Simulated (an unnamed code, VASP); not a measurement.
## BeS in VASP and in the unnamed code

The input INCAR:

```
PREC     = Accurate       # precision mode
ENCUT    = 600            # plane-wave cutoff, eV
EDIFF    = 1E-6           # SCF threshold, eV
ISMEAR   = 0              # smearing method
SIGMA    = 0.02           # smearing width, eV
LREAL    = F              # projectors in reciprocal space
LASPH    = T              # aspherical terms in the spheres
NELM     = 120            # most SCF steps
ALGO     = Normal         # electronic algorithm
ISIF     = 2              # what is computed and relaxed
LWAVE    = F              # write WAVECAR
LCHARG   = F              # write CHGCAR
GGA      = CA             # functional
NBANDS   = 11             # bands
GGA_COMPAT= F
```

KPOINTS

```
regular mesh
0
Gamma
  8 8 8
```

The input POSCAR:

```
BeS
1.0
    0.0000000000      2.3980339685      2.3980339685
    2.3980339685      0.0000000000      2.3980339685
    2.3980339685      2.3980339685      0.0000000000
Be S
1 1
Direct
    0.0000000000      0.0000000000      0.0000000000
    0.2500000000      0.2500000000      0.2500000000
```

Input for the unnamed code:

```yaml
crystal:
  lattice:
    - [0.0, 2.3980339669, 2.3980339669]
    - [2.3980339669, 0.0, 2.3980339669]
    - [2.3980339669, 2.3980339669, 0.0]
  atoms:
    - { symbol: Be, position: [0.0, 0.0, 0.0] }
    - { symbol: S, position: [0.25, 0.25, 0.25] }
basis:
  ecutwfc: 420
kpoints:
  mp_grid: { grid: [8, 8, 8] }
  band_path:
    path:
      - [[0.0, 0.0, 0.0], [-0.5, -0.5, 0.0], [-0.375, -0.375, 0.25]]
      - [[-0.375, 0.0, 0.375], [0.0, 0.0, 0.0], [0.0, 0.0, 0.5], [-0.5, -0.25, 0.25], [-0.5, -0.5, 0.0]]
    npoints: 10
hamiltonian:
  xc: lda
  pseudopotentials: { kind: paw, paw: { folder: soft_1 } }
scf:
  occupations: { method: gaussian, width: 0.02 }
  n_extra_bands: 7
output:
  forces: true
  stress: true
  eigenvalues: true
```

Alike in both runs: task single point; functional LDA; k mesh 8 × 8 × 8; occupations gaussian, width 0.02 eV; no spin polarisation.

|  | VASP | unnamed code |
| --- | --- | --- |
| version | VASP 6.6.1 | unnamed code |
| potentials or method | VASP PAW LDA potentials, release 64 (Be, S), cutoff 600 eV | scalar-relativistic, plane waves, PAW |
| valence electrons in the cell | 8 | 8 |

VASP gave:

```
gap on the k mesh at the Fermi level (eV) : 2.83
least direct gap on the mesh (eV)         : 5.53
pressure (GPa)                            : 0.1
```

Task: What did the unnamed code give for the same quantities?

Result: gap on the k mesh at the Fermi level (eV): 2.83; least direct gap on the mesh (eV): 5.50; pressure (GPa): 0.0.

LDA's correlation is that of Perdew and Zunger in VASP and of Perdew and Wang (1992) in the unnamed code.

Time and hardware:

- unnamed code: 0.73 s of wall time on 4 threads of an Intel Xeon Platinum 8259CL (Skylake/Cascade Lake), started by `dft run input.yaml --threads 4 --pin off --max-ram 10240MiB --backend cpu --events-out ev --progress --plain --runs-dir out`.

Each time is that of a single run on a shared host, so it is rough. A run may also have computed things that aren't shown. The unnamed code was a development build.
